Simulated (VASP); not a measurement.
Input of a VASP 6.6.1 run:

The input INCAR:

```
PREC = Accurate ; ENCUT = 500
EDIFF = 1E-6 ; ISMEAR = 0
SIGMA = 0.01 ; LREAL = F
LASPH = T ; NELM = 120
ALGO = Normal ; ISIF = 2
LWAVE = F ; LCHARG = F
GGA = PE ; NBANDS = 26
GGA_COMPAT = F
```

Contents of KPOINTS:

```
regular mesh
0
Gamma
  6 6 2
```

File POSCAR:

```
AgCl
1.0
    4.0048622527      0.0000000000      0.0000000000
   -2.0024311263      3.4683124495      0.0000000000
    0.0000000000      0.0000000000      6.2010356586
Ag Cl
2 2
Direct
    0.0000000000      0.0000000000      0.0000000000
    0.0000000000      0.0000000000      0.5000000000
    0.3333333333      0.6666666667      0.2500000000
    0.6666666667      0.3333333333      0.7500000000
```

Potentials or basis: VASP PAW PBE potentials, release 64 (Ag, Cl).

Command:

```bash
$ cat potpaw_PBE.64/Ag/POTCAR potpaw_PBE.64/Cl/POTCAR > POTCAR
$ mpirun -np 1 vasp_std > vasp.out
```

Problem. Estimate the band gap on the k mesh.

Solution. 0.91 eV.

Problem. What does it give for the pressure?

Solution. 1.5 GPa.

Stress tensor (GPa, compression positive):
```
1.62 0.00 0.00
0.00 1.62 0.00
0.00 0.00 1.29
```

Caveat: the k points lie up to 0.51 Å⁻¹ apart.

Timing: the PBE single point behind this (4 atoms in its input) took 27 s on one MPI rank of Intel Xeon Platinum 8259CL (Skylake/Cascade Lake). The host was shared with other jobs.
